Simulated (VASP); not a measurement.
# CaSe in VASP: notebook

CaSe is run at these levels: r2SCAN; tasks: single point.

All numbers are computed with VASP 6.6.1; they aren't measurements. Logs are shortened: lines on timing, memory, paths and dates and some standing lists are left out, and cuts for length are marked.

### 1 The cell of the first run

Symmetry: I4/mmm, No. 139, tetragonal system. Conventional cell: a = 4.197 Å, b = 4.197 Å, c = 6.024 Å, α = 90.00°, β = 90.00°, γ = 90.00°. Within 3.9 Å of Ca (site symmetry 4/mmm) lie 6 Se at 2.97 to 3.01 Å. Se (site symmetry 4/mmm) has 6 Ca at 2.97 to 3.01 Å within 3.9 Å.

### 2 Single point, r2SCAN (uniaxial z strain +1.5%)

The input, POSCAR:

```
CaSe
1.0
    0.0000000000      2.9675351088      3.0120481354
    2.9675351088      0.0000000000      3.0120481354
    2.9675351088      2.9675351088      0.0000000000
Ca Se
1 1
Direct
    0.0000000000      0.0000000000      0.0000000000
    0.5000000000      0.5000000000      0.5000000000
```

The input, INCAR.step1:

```
ALGO = Normal
EDIFF = 1E-4
ENCUT = 520
GGA = PE
ISMEAR = 0
LASPH = True
LCHARG = False
LREAL = False
LWAVE = True
NBANDS = 15
NELM = 80
PREC = Accurate
SIGMA = 0.01
```

The input, INCAR.step2:

```
ALGO = Normal
EDIFF = 1E-7
ENCUT = 520
ISIF = 2
ISMEAR = 0
ISTART = 1
LASPH = True
LCHARG = False
LMIXTAU = True
LREAL = False
LWAVE = False
METAGGA = R2SCAN
NBANDS = 15
NELM = 80
PREC = Accurate
SIGMA = 0.01
```

The input, KPOINTS:

```
k-points
0
Gamma
  8 8 8
```

Potentials or basis: VASP PAW PBE potentials, release 64 (Ca_sv, Se).

Run with:

```bash
$ cat potpaw_PBE.64/Ca_sv/POTCAR potpaw_PBE.64/Se/POTCAR > POTCAR
$ cp INCAR.step1 INCAR
$ mpirun -np 1 vasp_std > vasp.out
$ cp INCAR.step2 INCAR
$ mpirun -np 1 vasp_std > vasp.out
```

OUTCAR:

```text
EDIFF = 1E-7
   ENCUT = 520
   ISIF = 2
   ISMEAR = 0
   ISTART = 1
   LASPH = True
   LREAL = False
   METAGGA = R2SCAN
   NELM = 80
   PREC = Accurate

 ion  position               nearest neighbor table
   1  0.000  0.000  0.000-   2 2.97   2 2.97   2 2.97   2 2.97
   2  0.500  0.500  0.500-   1 2.97   1 2.97   1 2.97   1 2.97

  LATTYP: Found a body centered tetragonal cell.
 ALAT       =     4.1967283977
 C/A-ratio  =     1.4354267658

  Lattice vectors:

 A1 = (  -2.9675351088,   0.0000000000,   3.0120481354)
 A2 = (   2.9675351088,   0.0000000000,   3.0120481354)
 A3 = (   0.0000000000,   2.9675351088,  -3.0120481354)

Analysis of symmetry for initial positions (statically):
=====================================================================
 Subroutine PRICEL returns:
 Original cell was already a primitive cell.

 Routine SETGRP: Setting up the symmetry group for a
 body centered tetragonal supercell.

 Subroutine GETGRP returns: Found 16 space group operations
 (whereof 16 operations were pure point group operations)
 out of a pool of 16 trial point group operations.

The static configuration has the point symmetry D_4h.

Analysis of symmetry for dynamics (positions and initial velocities):
=====================================================================
 Subroutine PRICEL returns:
 Original cell was already a primitive cell.

 Routine SETGRP: Setting up the symmetry group for a
 body centered tetragonal supercell.

 Subroutine GETGRP returns: Found 16 space group operations
 (whereof 16 operations were pure point group operations)
 out of a pool of 16 trial point group operations.

The dynamic configuration has the point symmetry D_4h.

 Subroutine INISYM returns: Found 16 space group operations
 (whereof 16 operations are pure point group operations),
 and found     1 'primitive' translations

----------------------------------------------------------------------------------------

                                     Primitive cell

  volume of cell :      53.0498

  direct lattice vectors                    reciprocal lattice vectors
     0.000000000  2.967535109  3.012048135    -0.168490003  0.168490003  0.166000003
     2.967535109  0.000000000  3.012048135     0.168490003 -0.168490003  0.166000003
     2.967535109  2.967535109  0.000000000     0.168490003  0.168490003 -0.166000003

  length of vectors
     4.228321013  4.228321013  4.196728398     0.290402761  0.290402761  0.290402761

  position of ions in fractional coordinates (direct lattice)
     0.000000000  0.000000000  0.000000000
     0.500000000  0.500000000  0.500000000

  ion indices of the primitive-cell ions
   primitive index   ion index
                 1           1
                 2           2

----------------------------------------------------------------------------------------

 KPOINTS: k-points

Automatic generation of k-mesh.
 Grid dimensions read from file:
 generate k-points for:    8    8    8

 Generating k-lattice:

  Cartesian coordinates                     Fractional coordinates (reciprocal lattice)
    -0.021061250  0.021061250  0.020750000     0.125000000  0.000000000  0.000000000
     0.021061250 -0.021061250  0.020750000     0.000000000  0.125000000  0.000000000
     0.021061250  0.021061250 -0.020750000     0.000000000  0.000000000  0.125000000

  Length of vectors
     0.036300345  0.036300345  0.036300345

  Shift w.r.t. Gamma in fractional coordinates (k-lattice)
     0.000000000  0.000000000  0.000000000

 Subroutine IBZKPT returns following result:
 ===========================================

 Found     59 irreducible k-points:

 Following reciprocal coordinates:
            Coordinates               Weight
  0.000000  0.000000  0.000000      1.000000
  0.125000  0.000000  0.000000      8.000000
  0.250000  0.000000  0.000000      8.000000
  0.375000  0.000000  0.000000      8.000000
  0.500000  0.000000  0.000000      4.000000
  0.125000  0.125000  0.000000      2.000000
[... 16 lines left out ...]
  0.250000  0.000000  0.125000     16.000000
  0.375000  0.000000  0.125000     16.000000
 [... further k-points ...]
   k-points           NKPTS =     59   k-points in BZ     NKDIM =     59   number of bands    NBANDS=     15
   number of dos      NEDOS =    301   number of ions     NIONS =      2
   total plane-waves  NPLWV =  32768
   dimension x,y,z NGX =    32 NGY =   32 NGZ =   32
   dimension x,y,z NGXF=    64 NGYF=   64 NGZF=   64
   ions per type =               1   1
   NGX,Y,Z   is equivalent  to a cutoff of  12.58, 12.58, 12.68 a.u.
   NGXF,Y,Z  is equivalent  to a cutoff of  25.16, 25.16, 25.35 a.u.
 SYSTEM =  unknown system
   PREC   = accura    normal or accurate (medium, high low for compatibility)
   ISTART =      1    job   : 0-new  1-cont  2-samecut
   ICHARG =      0    charge: 1-file 2-atom 10-const
   ISPIN  =      1    spin polarized calculation?
   LNONCOLLINEAR =      F non collinear calculations
   LSORBIT =      F    spin-orbit coupling
   LASPH  =      T    aspherical Exc in radial PAW
   ENCUT  =  520.0 eV  38.22 Ry    6.18 a.u.   7.86  7.86  7.80*2*pi/ulx,y,z
   NELM   =     80;   NELMIN=  2; NELMDL=  0     # of ELM steps
   EDIFF  = 0.1E-06   stopping-criterion for ELM
   LREAL  =      F    real-space projection
   EDIFFG = 0.1E-05   stopping-criterion for IOM
   NSW    =      0    number of steps for IOM
   IBRION =     -1    ionic relax: 0-MD 1-quasi-New 2-CG
   NFREE  =      0    steps in history (QN), initial steepest desc. (CG)
   ISIF   =      2    stress and relaxation
   ISYM   =      2    0-nonsym 1-usesym 2-fastsym
   POTIM  = 0.5000    time-step for ionic-motion
   TEBEG  =    0.0;   TEEND  =   0.0 temperature during run
   PSTRESS=    0.0 pullay stress
   NELECT =      16.0000    total number of electrons
   NUPDOWN=      -1.0000    fix difference up-down
   EMIN   =  10.00;   EMAX   =-10.00  energy-range for DOS
   EFERMI =   0.00;   METHOD = LEGACY
   ISMEAR =     0;   SIGMA  =   0.01  broadening in eV -4-tet -1-fermi 0-gaus
   EFERMI_NEDOS =   21; number of points for ismear=-14 and -15
   IALGO  =     38    algorithm
   IMIX   =      4    mixing-type and parameters
     AMIX     =   0.40;   BMIX     =  1.00
     AMIX_MAG =   1.60;   BMIX_MAG =  1.00
  volume/ion in A,a.u.               =      26.52       179.00
  Fermi-wavevector in a.u.,A,eV,Ry     =   1.097877  2.074686 16.399558  1.205333
  Thomas-Fermi vector in A             =   2.234245
   LORBIT       =      0    0 simple, 1 ext, 2 COOP (PROOUT), +10 PAW based schemes
   METAGGA = R2SCAN    functional components
   LHFCALC =     F    Hartree Fock is set to
   AEXX    =    0.0000 exact exchange contribution
   IVDW    =     0    specifies the selected vdW correction
   LEPSILON=     F    determine dielectric tensor
   LRPA    =     F    only Hartree local field effects (RPA)
 non-spin polarized calculation
 Gauss-broadening in eV      SIGMA  =   0.01
  energy-cutoff  :      520.00
  volume of cell :       53.05
 maximum number of plane-waves:      1440
   NGX = 15   NGY = 15   NGZ = 15

 number of electron      15.9999997 magnetization

 Free energy of the ion-electron system (eV)
  ---------------------------------------------------
  ext. energy  EPLUGINS =         0.00000000
  ---------------------------------------------------
  free energy    TOTEN  =       -25.97630982 eV

  energy without entropy =      -25.97630982  energy(sigma->0) =      -25.97630982

 E-fermi :   2.1161     XC(G=0):  -9.4685

 val. band max:        2.0154562825   @ k =   0.0000   0.0000   0.0000
 cond. band min:       4.5622422521   @ k =   0.5000   0.0000   0.5000
 fundamental gap:      2.5467859696
 Fermi energy:         2.1160844243

 k-point     1 :       0.0000    0.0000    0.0000
  band No.  band energies     occupation
      1     -39.3610      2.00000
      2     -19.4711      2.00000
      3     -19.4659      2.00000
      4     -19.4658      2.00000
      5     -10.0939      2.00000
      6       2.0101      2.00000
      7       2.0154      2.00000
      8       2.0155      2.00000
      9       5.9931      0.00000
     10       6.1842      0.00000
     11       6.2806      0.00000
     12       6.2807      0.00000
     13       6.8147      0.00000
     14       6.8478      0.00000
     15      12.4515      0.00000

 k-point     2 :       0.1250    0.0000    0.0000
  band No.  band energies     occupation
      1     -39.3602      2.00000
      2     -19.4834      2.00000
      3     -19.4702      2.00000
      4     -19.4666      2.00000
      5     -10.0035      2.00000
      6       1.3054      2.00000
      7       1.7909      2.00000
      8       1.7958      2.00000
      9       6.1835      0.00000
     10       6.4355      0.00000
     11       6.4877      0.00000
     12       6.8774      0.00000
     13       7.2185      0.00000
     14       7.2432      0.00000
     15      12.5458      0.00000

 k-point     3 :       0.2500    0.0000    0.0000
  band No.  band energies     occupation
      1     -39.3581      2.00000
      2     -19.5199      2.00000
      3     -19.4733      2.00000
      4     -19.4685      2.00000
      5      -9.7743      2.00000
      6       0.1017      2.00000
      7       1.3545      2.00000
      8       1.3607      2.00000
      9       6.2954      0.00000
     10       6.9673      0.00000
     11       7.0009      0.00000
     12       8.1155      0.00000
     13       8.2276      0.00000
     14       8.3594      0.00000
     15      12.0035      0.00000
[... 343 lines left out ...]
 k-point    23 :       0.2500    0.0000    0.1250
  band No.  band energies     occupation
      1     -39.3582      2.00000
      2     -19.5079      2.00000
      3     -19.4780      2.00000
      4     -19.4725      2.00000
      5      -9.8056      2.00000
      6       0.2722      2.00000
      7       1.3908      2.00000
      8       1.4821      2.00000
      9       5.8910      0.00000
     10       6.9125      0.00000
     11       7.1469      0.00000
     12       7.5377      0.00000
     13       7.5914      0.00000
     14       9.3247      0.00000
     15      12.2661      0.00000

 k-point    24 :       0.3750    0.0000    0.1250
  band No.  band energies     occupation
      1     -39.3561      2.00000
      2     -19.5423      2.00000
      3     -19.4807      2.00000
      4     -19.4751      2.00000
      5      -9.5796      2.00000
      6      -0.5340      2.00000
      7       0.9344      2.00000
      8       1.1214      2.00000
      9       6.2192      0.00000
     10       7.6127      0.00000
     11       7.7701      0.00000
     12       8.3360      0.00000
     13       8.4570      0.00000
     14       9.8721      0.00000
     15      11.2739      0.00000

 [... further k-points ...]

------------------------ aborting loop because EDIFF is reached ----------------------------------------

  FORCE on cell =-STRESS in cart. coord.  units (eV):
  Direction    XX          YY          ZZ          XY          YZ          ZX
  --------------------------------------------------------------------------------------
  -------------------------------------------------------------------------------------
  Total       -0.0155177     -0.0155177     -0.4558338      0.0000000      0.0000000     -0.0000000
  in kB       -0.4686553     -0.4686553    -13.7668151      0.0000000      0.0000000     -0.0000000
  external PRESSURE =      -4.9013752 kB  Pullay stress =       0.0000000 kB

 VOLUME and BASIS-vectors are now :
 -----------------------------------------------------------------------------
  energy-cutoff  :      520.00
  volume of cell :       53.05
      direct lattice vectors                 reciprocal lattice vectors
     0.000000000  2.967535109  3.012048135    -0.168490003  0.168490003  0.166000003
     2.967535109  0.000000000  3.012048135     0.168490003 -0.168490003  0.166000003
     2.967535109  2.967535109  0.000000000     0.168490003  0.168490003 -0.166000003

 POSITION                                       TOTAL-FORCE (eV/Angst)
 -----------------------------------------------------------------------------------
      0.00000      0.00000      0.00000        -0.000000      0.000000     -0.000000
      2.96754      2.96754      3.01205         0.000000      0.000000      0.000000
 -----------------------------------------------------------------------------------
    total drift:                                0.000000     -0.000000     -0.000000

  FREE ENERGIE OF THE ION-ELECTRON SYSTEM (eV)
  ---------------------------------------------------
  free  energy   TOTEN  =       -25.9763098183 eV

  energy  without entropy=      -25.9763098183  energy(sigma->0) =      -25.97630982
```

Run time: 3.4 min. Hardware: 1 thread of Oxide Virtual Turin-like, shared host; peak memory 0.18 GiB.

Results:

```yaml
Free_energy: -25.9763 eV
Pressure: -0.5 GPa
Band_gap_on_the_k_mesh: 2.55 eV (least direct gap 3.45 eV)
```

Stress tensor (GPa, compression positive):
```
-0.05  0.00  0.00
 0.00 -0.05  0.00
 0.00  0.00 -1.38
```

Levels at points of the mesh, in eV from the valence-band top:
```tsv
k point	band 5	band 6	band 7	band 8	band 9	band 10	band 11	band 12
(0.00, 0.00, 0.00)	-12.11	-0.01	0.00	0.00	3.98	4.17	4.27	4.27
(0.50, 0.00, 0.00)	-11.43	-3.19	-1.14	-1.14	5.07	6.02	6.04	6.07
(0.50, 0.50, 0.00)	-11.55	-2.51	-0.89	-0.89	2.56	5.55	5.71	6.56
(0.50, 0.00, 0.50)	-11.53	-2.47	-0.96	-0.93	2.55	5.56	5.71	6.54
```

Caveat: the cell differs from its parent crystal (uniaxial z strain +1.5%); the PAW data sets were made with another functional, which shifts forces and pressure a little.

### 3 Single point, r2SCAN (epitaxial 111 strain +3.0%)

The input, POSCAR:

```
CaSe
1.0
   -0.1013215002      2.9552396619      2.9552396619
    2.9552396619     -0.1013215002      2.9552396619
    2.9552396619      2.9552396619     -0.1013215002
Ca Se
1 1
Direct
    0.0000000000      0.0000000000      0.0000000000
    0.5000000000      0.5000000000      0.5000000000
```

The input, INCAR.step1:

```
SYSTEM = CaSe
PREC     = Accurate       ! precision mode
ENCUT    = 520            ! plane-wave cutoff, eV
ISMEAR   = 0              ! smearing method
SIGMA    = 0.01           ! smearing width, eV
LREAL    = .False.        ! projectors in reciprocal space
LASPH    = .True.         ! aspherical terms in the spheres
NELM     = 60             ! most SCF steps
NBANDS   = 15             ! bands
GGA      = PE             ! functional
ALGO     = Normal         ! electronic algorithm
EDIFF    = 1E-4           ! SCF threshold, eV
LWAVE    = .True.         ! write WAVECAR
LCHARG   = .False.        ! write CHGCAR
```

The input, INCAR.step2:

```
SYSTEM = CaSe
PREC     = Accurate       ! precision mode
ENCUT    = 520            ! plane-wave cutoff, eV
EDIFF    = 1E-7           ! SCF threshold, eV
ISMEAR   = 0              ! smearing method
SIGMA    = 0.01           ! smearing width, eV
LREAL    = .False.        ! projectors in reciprocal space
LASPH    = .True.         ! aspherical terms in the spheres
NELM     = 60             ! most SCF steps
ALGO     = Normal         ! electronic algorithm
ISIF     = 2              ! what is computed and relaxed
LWAVE    = .False.        ! write WAVECAR
LCHARG   = .True.         ! write CHGCAR
METAGGA  = R2SCAN         ! meta-GGA
LMIXTAU  = .True.       
LELF     = .True.         ! ELF
LVHAR    = .True.       
NBANDS   = 15             ! bands
ISTART   = 1
```

The input, KPOINTS:

```
Automatic mesh
0
Gamma
  8 8 8
  0 0 0
```

Potentials or basis: VASP PAW PBE potentials, release 64 (Ca_sv, Se).

Run with:

```bash
$ cat potpaw_PBE.64/Ca_sv/POTCAR potpaw_PBE.64/Se/POTCAR > POTCAR
$ cp INCAR.step1 INCAR
$ mpirun -np 1 vasp_std > vasp.out
$ cp INCAR.step2 INCAR
$ mpirun -np 1 vasp_std > vasp.out
```

Run time: 4.2 min. Hardware: 1 thread of Oxide Virtual Turin-like, shared host; peak memory 0.19 GiB.

It converged, with:

```yaml
Free_energy: -25.9543 eV
Pressure: -1.6 GPa
Band_gap_on_the_k_mesh: 2.41 eV (least direct gap 3.35 eV)
```

Stress tensor (GPa, compression positive):
```
-1.64  0.92  0.92
 0.92 -1.64  0.92
 0.92  0.92 -1.64
```

Levels at points of the mesh, in eV from the valence-band top:
```tsv
k point	band 5	band 6	band 7	band 8	band 9	band 10	band 11	band 12
(0.00, 0.00, 0.00)	-12.21	-0.27	-0.27	0.00	3.59	3.92	3.92	4.37
(0.50, 0.00, 0.00)	-11.60	-3.31	-1.32	-1.09	4.90	5.59	5.64	6.02
(0.50, 0.50, 0.00)	-11.66	-2.61	-1.22	-0.95	2.41	5.33	5.36	6.24
(0.50, 0.50, 0.50)	-11.52	-3.21	-1.45	-1.45	4.67	5.81	5.89	5.89
```

Caveat: the cell differs from its parent crystal (epitaxial 111 strain +3.0%); the PAW data sets were made with another functional, which shifts forces and pressure a little. A k mesh can miss the band edges.
